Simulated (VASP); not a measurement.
Crystal: Mo.

```xyz
2
Lattice="-2.4559 2.4559 1.3507 2.4559 -2.4559 1.3507 2.4559 2.4559 -1.3507" Properties=species:S:1:pos:R:3 pbc="T T T"
Mo    0.0000   -1.2279   -0.3377
Mo    0.0000    1.2279    0.3377
```

```yaml
Program: VASP 6.6.1
Task: relaxation of cell and atoms
Functional: PBE
Potentials_or_basis: VASP PAW PBE potentials, release 64 (Mo_sv)
Cutoff: 600 eV
k_mesh: 18 × 18 × 18
Occupations: fermi-dirac, width 0.05 eV
Spin: no spin polarisation
```

At the start: pressure 8.7 GPa; volume 16.29 Å³/atom.

**Question.** Where does the relaxation end?

**Answer.** Over 8 steps the energy falls by 34.9 meV/atom and the volume is 16.92 Å³/atom (+3.9 %); space group I4_1/amd (No. 141, to 0.1 Å) before and after.

The path:
| step | energy change (eV) | largest force (eV/Å) | pressure (GPa) | volume (Å³) |
| --- | --- | --- | --- | --- |
| 1 | 0.0000 | 0.0000 | 8.68 | 32.59 |
| 2 | 0.0852 | 0.0000 | -14.91 | 36.91 |
| 3 | -0.0507 | 0.0000 | -1.83 | 34.15 |
| 4 | -0.0508 | 0.0000 | -1.58 | 34.11 |
| 5 | -0.0695 | 0.0000 | -0.08 | 33.85 |
| 6 | -0.0698 | 0.0000 | 0.16 | 33.82 |
| 7 | -0.0698 | 0.0000 | -0.26 | 33.88 |
| 8 | -0.0698 | 0.0000 | 0.00 | 33.84 |

Final structure:
```
CELL_PARAMETERS angstrom
-2.53305 2.53305 1.31860
2.53305 -2.53305 1.31860
2.53305 2.53305 -1.31860
ATOMIC_POSITIONS crystal
Mo 0.62500 0.87500 0.75000
Mo 0.37500 0.12500 0.25000
```

Run time: the PBE cell relaxation behind this (2 atoms in its input) took 15 min of wall time on one MPI rank of AMD EPYC 9R45 (Zen 5). Command: `mpirun -np 1 vasp_std > vasp.out`. The host was shared with other jobs, which can slow a run.
